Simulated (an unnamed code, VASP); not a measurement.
SiC: VASP beside the unnamed code

```
Si C
1.0
     4.35629    0.00000    0.00000
     0.00000   -4.35629    0.00000
     0.00000    0.00000   -4.35629
Si C
4 4
Direct
  0.02651 0.02651 0.02651
  0.50000 0.50000 0.00000
  0.50000 0.00000 0.50000
  0.00000 0.50000 0.50000
  0.75000 0.75000 0.75000
  0.25000 0.25000 0.75000
  0.25000 0.75000 0.25000
  0.75000 0.25000 0.25000
```

Alike in both runs: task single point; functional r2SCAN; k mesh 6 × 6 × 6; occupations gaussian, width 0.05 eV; no spin polarisation.

|  | VASP | unnamed code |
| --- | --- | --- |
| version | VASP 6.6.1 | unnamed code |
| potentials or method | VASP PAW PBE potentials, release 64 (Si, C) | scalar-relativistic, plane waves, PAW |
| plane-wave cutoff (eV) | 520 | 500 |
| valence electrons in the cell | 32 | 32 |

```tsv
	VASP	unnamed code	unnamed code less VASP
gap on the k mesh at the Fermi level (eV)	0.61	0.60	-0.009
least direct gap on the mesh (eV)	0.61	0.60	-0.009
pressure (GPa)	0.9	1.1	+0.19
traceless stress, the component that is largest in VASP (GPa)	0.85	0.86	+0.012
rms of the force components (eV/Å)	0.995	0.996	+0.0010
```

VASP's potentials were made for PBE, not for r2SCAN. Atom by atom the forces differ by 0.002 eV/Å (rms over components). The functional is the same, so the differences come from potentials, cutoffs and numerics.

Run times:

- unnamed code: 16 s of wall time on 1 thread of an Intel Xeon Platinum 8259CL (Skylake/Cascade Lake), started by `dft run input.yaml --threads 1 --pin off --max-ram 2560MiB --backend cpu --events-out ev --progress --plain --runs-dir out`.

Each run was timed once on a shared host, so it is rough. A run may also have computed things that aren't shown. The unnamed code was a development build. These times show the scale of the cost.
